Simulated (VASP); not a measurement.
Here is a VASP 6.6.1 calculation.

Contents of INCAR:

```
SYSTEM = BF3
ALGO = Normal ; DIPOL = 0.5 0.5 0.721
EDIFF = 1E-6 ; ENCUT = 1010
GGA = PE ; GGA_COMPAT = .FALSE.
IDIPOL = 3 ; ISIF = 2
ISMEAR = 0 ; IVDW = 12
LASPH = .TRUE. ; LCHARG = .FALSE.
LDIPOL = .TRUE. ; LREAL = .FALSE.
LWAVE = .FALSE. ; NBANDS = 20
NELM = 120 ; NELMDL = -8
PREC = Accurate ; SIGMA = 0.1
```

File KPOINTS:

```
k-points
0
G
  4 4 1
  0 0 0
```

Contents of POSCAR:

```
BF3
1.0
    5.8027911561      0.0000000000      0.0000000000
   -2.9013955780      5.0253645540      0.0000000000
    0.0000000000      0.0000000000     22.7379591388
B F
1 3
Direct
    0.1666666667      0.3333333333      0.7211254782
   -0.0466139572      0.0924324357      0.7215752885
    0.1390463930      0.5466139572      0.7215752885
    0.4075675643      0.3609536070      0.7215752885
```

Potentials or basis: VASP PAW PBE potentials, release 64 (B_h, F_h).

The run is started by

```bash
$ cat potpaw_PBE.64/B_h/POTCAR potpaw_PBE.64/F_h/POTCAR > POTCAR
$ mpirun -np 1 vasp_std > vasp.out
```

Question: Estimate the dispersion energy per atom.

Answer: -0.012 eV.

Question: What does it give for the largest force?

Answer: 0.157 eV/Å.

Question: What does it give for the gap between the frontier levels?

Answer: 8.38 eV (least direct gap 8.42 eV).

Forces on the atoms (eV/Å):
```
B    0.000  0.000  0.157
F    0.029  0.068 -0.052
F    0.044 -0.059 -0.052
F   -0.073 -0.009 -0.052
```

Cost: the PBE+D3(BJ) single point behind this (4 atoms in its input) took 7.3 min of wall time on one MPI rank of Intel Xeon Platinum 8375C (Ice Lake). The host was shared with other jobs, which can slow a run.
